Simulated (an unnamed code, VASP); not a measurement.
Two plane-wave programs on SnO2

```xyz
6
Lattice="4.8539 0.0000 0.0000 0.0000 4.8540 0.0000 0.0000 0.0000 3.2031" Properties=species:S:1:pos:R:3 pbc="T T T"
Sn    2.4270    2.4270    1.6016
Sn    0.0000    0.0000    0.0000
O     1.6303    1.6306    0.0000
O     4.0572    0.7964    1.6016
O     0.7967    4.0575    1.6016
O     3.2237    3.2234    0.0000
```

Alike in both runs: task single point; functional PBE; k mesh 6 × 6 × 8; occupations gaussian, width 0.05 eV; no spin polarisation.

|  | VASP | unnamed code |
| --- | --- | --- |
| version | VASP 6.6.1 | unnamed code |
| potentials or method | VASP PAW PBE potentials, release 64 (Sn_d, O) | scalar-relativistic, plane waves, PAW |
| plane-wave cutoff (eV) | 520 | 520 |
| valence electrons in the cell | 52 | 52 |

The unnamed code gave:

```
gap on the k mesh at the Fermi level (eV)                     : 1.32
least direct gap on the mesh (eV)                             : 1.32
pressure (GPa)                                                : 17.7
traceless stress, the component that is largest in VASP (GPa) : 8.14
rms of the force components (eV/Å)                            : 2.431
```

Problem. Which values does VASP return?

Solution. gap on the k mesh at the Fermi level (eV): 1.31; least direct gap on the mesh (eV): 1.31; pressure (GPa): 18.4; traceless stress, the component that is largest in VASP (GPa): 8.97; rms of the force components (eV/Å): 2.468.

Atom by atom the forces differ by 0.038 eV/Å (rms over components). With one functional, cell and mesh, what is left measures potentials, basis and numerics.

Cost of the runs:

|  | VASP | unnamed code |
| --- | --- | --- |
| wall time | not given | 2.6 s |
| run on | 1 core | 2 threads |
| processor | Intel Xeon 6975P-C (Granite Rapids) | AMD EPYC 9R45 (Zen 5) |
| launch command | `mpirun -np 1 vasp_std > vasp.out` | `dft run input.yaml --threads 2 --pin off --max-ram 4096MiB --backend cpu --events-out ev --progress --plain --runs-dir out` |

Each run was timed once on a shared host, so it is rough. A run may also have computed things that aren't shown. The unnamed code was a development build. These times show the scale of the cost.
